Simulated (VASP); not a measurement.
# HfN (Fm-3m) in VASP: notebook

HfN is run at these levels: PBE; tasks: single point, relaxation of cell and atoms.

All numbers are computed with VASP 6.6.1; they aren't measurements. Logs are shortened: lines on timing, memory, paths and dates and some standing lists are left out, and cuts for length are marked.

### Step 1. The cell of the first run

Symmetry: Fm-3m, No. 225, cubic system. The conventional cell has a = 4.548 Å, b = 4.548 Å, c = 4.548 Å, α = 90.00°, β = 90.00°, γ = 90.00°. Hf (site symmetry m-3m) has 6 N at 2.27 Å within 3.0 Å. Within 3.0 Å of N (site symmetry m-3m) lie 6 Hf at 2.27 Å.

### Step 2. Single point, PBE

INCAR reads:

```
PREC     = Accurate       # precision mode
ENCUT    = 600            # plane-wave cutoff, eV
EDIFF    = 1E-6           # SCF threshold, eV
ISMEAR   = 0              # smearing method
SIGMA    = 0.3            # smearing width, eV
LREAL    = F              # projectors in reciprocal space
LASPH    = T              # aspherical terms in the spheres
NELM     = 120            # most SCF steps
ALGO     = Normal         # electronic algorithm
ISIF     = 2              # what is computed and relaxed
LWAVE    = F              # write WAVECAR
LCHARG   = T              # write CHGCAR
GGA      = PE             # functional
LELF     = T              # ELF
LVHAR    = T            
NBANDS   = 14             # bands
GGA_COMPAT= F
```

KPOINTS reads:

```
regular mesh
0
Gamma
  16 16 16
```

POSCAR reads:

```
HfN
1.0
    0.0000000000      2.2741486086      2.2741486086
    2.2741486086      0.0000000000      2.2741486086
    2.2741486086      2.2741486086      0.0000000000
Hf N
1 1
Direct
    0.0000000000      0.0000000000      0.0000000000
    0.5000000000      0.5000000000      0.5000000000
```

Potentials or basis: VASP PAW PBE potentials, release 64 (Hf_pv, N).

Command:

```
$ cat potpaw_PBE.64/Hf_pv/POTCAR potpaw_PBE.64/N/POTCAR > POTCAR
$ mpirun -np 1 vasp_std > vasp.out
```

OUTCAR:

```text
PREC = Accurate
   ENCUT = 600
   EDIFF = 1E-6
   ISMEAR = 0
   LREAL = F
   LASPH = T
   NELM = 120
   ISIF = 2
   GGA = PE

 ion  position               nearest neighbor table
   1  0.000  0.000  0.000-   2 2.27   2 2.27   2 2.27   2 2.27   2 2.27   2 2.27
   2  0.500  0.500  0.500-   1 2.27   1 2.27   1 2.27   1 2.27   1 2.27   1 2.27

  LATTYP: Found a face centered cubic cell.
 ALAT       =     4.5482972172

  Lattice vectors:

 A1 = (   0.0000000000,   2.2741486086,   2.2741486086)
 A2 = (   2.2741486086,   0.0000000000,   2.2741486086)
 A3 = (   2.2741486086,   2.2741486086,   0.0000000000)

Analysis of symmetry for initial positions (statically):
=====================================================================
 Subroutine PRICEL returns:
 Original cell was already a primitive cell.

 Routine SETGRP: Setting up the symmetry group for a
 face centered cubic supercell.

 Subroutine GETGRP returns: Found 48 space group operations
 (whereof 48 operations were pure point group operations)
 out of a pool of 48 trial point group operations.

The static configuration has the point symmetry O_h .

Analysis of symmetry for dynamics (positions and initial velocities):
=====================================================================
 Subroutine PRICEL returns:
 Original cell was already a primitive cell.

 Routine SETGRP: Setting up the symmetry group for a
 face centered cubic supercell.

 Subroutine GETGRP returns: Found 48 space group operations
 (whereof 48 operations were pure point group operations)
 out of a pool of 48 trial point group operations.

The dynamic configuration has the point symmetry O_h .

 Subroutine INISYM returns: Found 48 space group operations
 (whereof 48 operations are pure point group operations),
 and found     1 'primitive' translations

----------------------------------------------------------------------------------------

                                     Primitive cell

  volume of cell :      23.5227

  direct lattice vectors                    reciprocal lattice vectors
     0.000000000  2.274148609  2.274148609    -0.219862501  0.219862501  0.219862501
     2.274148609  0.000000000  2.274148609     0.219862501 -0.219862501  0.219862501
     2.274148609  2.274148609  0.000000000     0.219862501  0.219862501 -0.219862501

  length of vectors
     3.216131805  3.216131805  3.216131805     0.380813022  0.380813022  0.380813022

  position of ions in fractional coordinates (direct lattice)
     0.000000000  0.000000000  0.000000000
     0.500000000  0.500000000  0.500000000

  ion indices of the primitive-cell ions
   primitive index   ion index
                 1           1
                 2           2

----------------------------------------------------------------------------------------

 KPOINTS: regular mesh

Automatic generation of k-mesh.
 Grid dimensions read from file:
 generate k-points for:   16   16   16

 Generating k-lattice:

  Cartesian coordinates                     Fractional coordinates (reciprocal lattice)
    -0.013741406  0.013741406  0.013741406     0.062500000  0.000000000  0.000000000
     0.013741406 -0.013741406  0.013741406     0.000000000  0.062500000  0.000000000
     0.013741406  0.013741406 -0.013741406     0.000000000  0.000000000  0.062500000

  Length of vectors
     0.023800814  0.023800814  0.023800814

  Shift w.r.t. Gamma in fractional coordinates (k-lattice)
     0.000000000  0.000000000  0.000000000

 Subroutine IBZKPT returns following result:
 ===========================================

 Found    145 irreducible k-points:

 Following reciprocal coordinates:
            Coordinates               Weight
  0.000000  0.000000  0.000000      1.000000
  0.062500  0.000000  0.000000      8.000000
  0.125000  0.000000  0.000000      8.000000
  0.187500  0.000000  0.000000      8.000000
  0.250000  0.000000  0.000000      8.000000
  0.312500  0.000000  0.000000      8.000000
[... 16 lines left out ...]
 -0.125000  0.062500  0.000000     24.000000
 -0.062500  0.062500  0.000000     12.000000
 [... further k-points ...]
   k-points           NKPTS =    145   k-points in BZ     NKDIM =    145   number of bands    NBANDS=     14
   number of dos      NEDOS =    301   number of ions     NIONS =      2
   total plane-waves  NPLWV =  21952
   dimension x,y,z NGX =    28 NGY =   28 NGZ =   28
   dimension x,y,z NGXF=    56 NGYF=   56 NGZF=   56
   ions per type =               1   1
   NGX,Y,Z   is equivalent  to a cutoff of  14.47, 14.47, 14.47 a.u.
   NGXF,Y,Z  is equivalent  to a cutoff of  28.95, 28.95, 28.95 a.u.
 SYSTEM =  unknown system
   PREC   = accura    normal or accurate (medium, high low for compatibility)
   ISTART =      0    job   : 0-new  1-cont  2-samecut
   ICHARG =      2    charge: 1-file 2-atom 10-const
   ISPIN  =      1    spin polarized calculation?
   LNONCOLLINEAR =      F non collinear calculations
   LSORBIT =      F    spin-orbit coupling
   LASPH  =      T    aspherical Exc in radial PAW
   ENCUT  =  600.0 eV  44.10 Ry    6.64 a.u.   6.42  6.42  6.42*2*pi/ulx,y,z
   NELM   =    120;   NELMIN=  2; NELMDL= -5     # of ELM steps
   EDIFF  = 0.1E-05   stopping-criterion for ELM
   LREAL  =      F    real-space projection
   EDIFFG = 0.1E-04   stopping-criterion for IOM
   NSW    =      0    number of steps for IOM
   IBRION =     -1    ionic relax: 0-MD 1-quasi-New 2-CG
   NFREE  =      0    steps in history (QN), initial steepest desc. (CG)
   ISIF   =      2    stress and relaxation
   ISYM   =      2    0-nonsym 1-usesym 2-fastsym
   POTIM  = 0.5000    time-step for ionic-motion
   TEBEG  =    0.0;   TEEND  =   0.0 temperature during run
   PSTRESS=    0.0 pullay stress
   NELECT =      15.0000    total number of electrons
   NUPDOWN=      -1.0000    fix difference up-down
   EMIN   =  10.00;   EMAX   =-10.00  energy-range for DOS
   EFERMI =   0.00;   METHOD = LEGACY
   ISMEAR =     0;   SIGMA  =   0.30  broadening in eV -4-tet -1-fermi 0-gaus
   EFERMI_NEDOS =   21; number of points for ismear=-14 and -15
   IALGO  =     38    algorithm
   IMIX   =      4    mixing-type and parameters
     AMIX     =   0.40;   BMIX     =  1.00
     AMIX_MAG =   1.60;   BMIX_MAG =  1.00
  volume/ion in A,a.u.               =      11.76        79.37
  Fermi-wavevector in a.u.,A,eV,Ry     =   1.409104  2.662821 27.015379  1.985574
  Thomas-Fermi vector in A             =   2.531194
   LORBIT       =      0    0 simple, 1 ext, 2 COOP (PROOUT), +10 PAW based schemes
   GGA     = PE    functional components
   LHFCALC =     F    Hartree Fock is set to
   AEXX    =    0.0000 exact exchange contribution
   IVDW    =     0    specifies the selected vdW correction
   LEPSILON=     F    determine dielectric tensor
   LRPA    =     F    only Hartree local field effects (RPA)
 non-spin polarized calculation
 Gauss-broadening in eV      SIGMA  =   0.30
  energy-cutoff  :      600.00
  volume of cell :       23.52
 maximum number of plane-waves:       817
 NGX is ok and might be reduce to    28

 number of electron      15.0000000 magnetization

 Free energy of the ion-electron system (eV)
  ---------------------------------------------------
  ext. energy  EPLUGINS =         0.00000000
  ---------------------------------------------------
  free energy    TOTEN  =       -21.77233402 eV

  energy without entropy =      -21.74551223  energy(sigma->0) =      -21.75892313

 E-fermi :   8.2144     XC(G=0): -12.6273

 val. band max:        8.2108431093   @ k =   0.3750   0.1250   0.0000
 cond. band min:       8.2270370565   @ k =   0.0625   0.0625   0.0000
 fundamental gap:      0.0161939472
 Fermi energy:         8.2144307633

 k-point     1 :       0.0000    0.0000    0.0000
  band No.  band energies     occupation
      1     -23.0233      2.00000
      2     -23.0233      2.00000
      3     -23.0233      2.00000
      4      -9.1853      2.00000
      5       5.2025      2.00000
      6       5.2025      2.00000
      7       5.2025      2.00000
      8       7.8715      1.89403
      9       7.8715      1.89403
     10       7.8715      1.89403
     11       9.8139      0.00000
     12      10.1276      0.00000
     13      10.1276      0.00000
     14      17.7230      0.00000

 k-point     2 :       0.0625    0.0000    0.0000
  band No.  band energies     occupation
      1     -23.0604      2.00000
      2     -23.0265      2.00000
      3     -23.0265      2.00000
      4      -9.0990      2.00000
      5       4.7990      2.00000
      6       4.9745      2.00000
      7       4.9745      2.00000
      8       7.9785      1.73404
      9       8.0029      1.68134
     10       8.0029      1.68134
     11      10.1099      0.00000
     12      10.4232      0.00000
     13      10.4232      0.00000
     14      18.0230      0.00000

 k-point     3 :       0.1250    0.0000    0.0000
  band No.  band energies     occupation
      1     -23.1643      2.00000
      2     -23.0354      2.00000
      3     -23.0354      2.00000
      4      -8.8503      2.00000
      5       3.8977      2.00000
      6       4.4443      2.00000
      7       4.4443      2.00000
      8       8.1602      1.20172
      9       8.3491      0.52539
     10       8.3491      0.52539
     11      10.8581      0.00000
     12      11.1943      0.00000
     13      11.1943      0.00000
     14      18.8557      0.00000
[... 324 lines left out ...]
 k-point    23 :      -0.1250    0.0625    0.0000
  band No.  band energies     occupation
      1     -23.2246      2.00000
      2     -23.0671      2.00000
      3     -23.0307      2.00000
      4      -8.6733      2.00000
      5       3.3136      2.00000
      6       3.9892      2.00000
      7       4.4124      2.00000
      8       8.2069      1.02837
      9       8.3250      0.60208
     10       9.0216      0.00014
     11      10.5919      0.00000
     12      11.8400      0.00000
     13      12.1282      0.00000
     14      19.4409      0.00000

 k-point    24 :      -0.0625    0.0625    0.0000
  band No.  band energies     occupation
      1     -23.1118      2.00000
      2     -23.0457      2.00000
      3     -23.0252      2.00000
      4      -8.9603      2.00000
      5       4.1962      2.00000
      6       4.5597      2.00000
      7       4.8623      2.00000
      8       8.0291      1.61769
      9       8.0418      1.58419
     10       8.4656      0.23639
     11      10.1465      0.00000
     12      10.9237      0.00000
     13      11.1325      0.00000
     14      18.4987      0.00000

 [... further k-points ...]

------------------------ aborting loop because EDIFF is reached ----------------------------------------

  FORCE on cell =-STRESS in cart. coord.  units (eV):
  Direction    XX          YY          ZZ          XY          YZ          ZX
  --------------------------------------------------------------------------------------
  -------------------------------------------------------------------------------------
  Total       -0.3588072     -0.3588072     -0.3588072     -0.0000000     -0.0000000      0.0000000
  in kB      -24.4391008    -24.4391008    -24.4391008     -0.0000000     -0.0000000      0.0000000
  external PRESSURE =     -24.4391008 kB  Pullay stress =       0.0000000 kB

 VOLUME and BASIS-vectors are now :
 -----------------------------------------------------------------------------
  energy-cutoff  :      600.00
  volume of cell :       23.52
      direct lattice vectors                 reciprocal lattice vectors
     0.000000000  2.274148609  2.274148609    -0.219862501  0.219862501  0.219862501
     2.274148609  0.000000000  2.274148609     0.219862501 -0.219862501  0.219862501
     2.274148609  2.274148609  0.000000000     0.219862501  0.219862501 -0.219862501

 POSITION                                       TOTAL-FORCE (eV/Angst)
 -----------------------------------------------------------------------------------
      0.00000      0.00000      0.00000         0.000000     -0.000000     -0.000000
      2.27415      2.27415      2.27415        -0.000000      0.000000      0.000000
 -----------------------------------------------------------------------------------
    total drift:                                0.000000      0.000000      0.000000

  FREE ENERGIE OF THE ION-ELECTRON SYSTEM (eV)
  ---------------------------------------------------
  free  energy   TOTEN  =       -21.7723340226 eV

  energy  without entropy=      -21.7455122311  energy(sigma->0) =      -21.75892313
```

Run time: 84 s. Hardware: 1 thread of Intel Xeon 8481C, shared host; peak memory 0.21 GiB.

Results:

```
Free energy            : -21.7723 eV
Pressure               : -2.4 GPa
Band gap on the k mesh : zero (an odd number of electrons rules out a gap without spin polarisation)
```

Caveat: so wide a smearing shifts energies and pressures; spin-orbit coupling is left out, which moves the levels of the heavy elements; an odd number of electrons without spin polarisation forces a metal; a magnetic or distorted state may lie lower.

### Step 3. Relaxation of cell and atoms, PBE

This run uses another cell than the first one, of 11.48 Å³/atom.

INCAR reads:

```
  PREC = Accurate
  ENCUT = 600
  EDIFF = 1E-7
  ISMEAR = 0
  SIGMA = 0.3
  LREAL = False
  LASPH = True
  NELM = 120
  ALGO = Normal
  ISIF = 3
  LWAVE = False
  LCHARG = False
  GGA = PE
  IBRION = 2
  NSW = 100
  EDIFFG = -0.002
  GGA_COMPAT = False
  NELMIN = 4
```

KPOINTS is that of step 2.

POSCAR reads:

```
HfN
1.0
    0.0000000000      2.2560000000      2.2560000000
    2.2560000000      0.0000000000      2.2560000000
    2.2560000000      2.2560000000      0.0000000000
Hf N
1 1
Direct
    0.0000000000      0.0000000000      0.0000000000
    0.5000000000      0.5000000000      0.5000000000
```

Potentials or basis: VASP PAW PBE potentials, release 64 (Hf_pv, N).

Command:

```
$ cat potpaw_PBE.64/Hf_pv/POTCAR potpaw_PBE.64/N/POTCAR > POTCAR
$ mpirun -np 1 vasp_std > vasp.out
```

It took 3.1 min on 1 thread of Intel Xeon 8481C, shared host; peak memory 0.2 GiB.

Results (log left out):

```yaml
Free_energy: -21.7732 eV
Relaxed_volume: 11.66 Å³/atom
Relaxed_cell: a = 3.206 Å, b = 3.206 Å, c = 3.206 Å, α = 60.00°, β = 60.00°, γ = 60.00°
Space_group_after_relaxing_to_0.1_Å: Fm-3m (No. 225)
Energy_gained_by_relaxing: 2.2 meV/atom
Ionic_steps: 3
Pressure_after_relaxing: 0.0 GPa
Band_gap_on_the_k_mesh: zero (an odd number of electrons rules out a gap without spin polarisation)
```

The path:
| step | energy change (eV) | largest force (eV/Å) | pressure (GPa) | volume (Å³) |
| --- | --- | --- | --- | --- |
| 1 | 0.0000 | 0.0000 | 4.14 | 22.96 |
| 2 | 0.0105 | 0.0000 | -7.06 | 23.97 |
| 3 | -0.0044 | 0.0000 | -0.02 | 23.31 |

Final structure:
```
Hf N
1.0
     0.00000    2.26728    2.26728
     2.26728    0.00000    2.26728
     2.26728    2.26728    0.00000
Hf N
1 1
Direct
  0.00000 0.00000 0.00000
  0.50000 0.50000 0.50000
```

Levels at points of the mesh, in eV from the Fermi level:
```csv
k point,band 5,band 6,band 7,band 8,band 9,band 10,band 11
"(0.00, 0.00, 0.00)",-3.02,-3.02,-3.02,-0.35,-0.35,-0.35,1.68
"(0.50, 0.00, 0.00)",-8.83,-6.14,-6.14,3.22,3.64,3.64,4.36
"(0.50, 0.50, 0.00)",-5.42,-3.77,-3.70,-3.70,4.03,5.43,5.45
```

Caveat: so wide a smearing shifts energies and pressures; spin-orbit coupling is left out, which moves the levels of the heavy elements; an odd number of electrons without spin polarisation forces a metal; a magnetic or distorted state may lie lower.
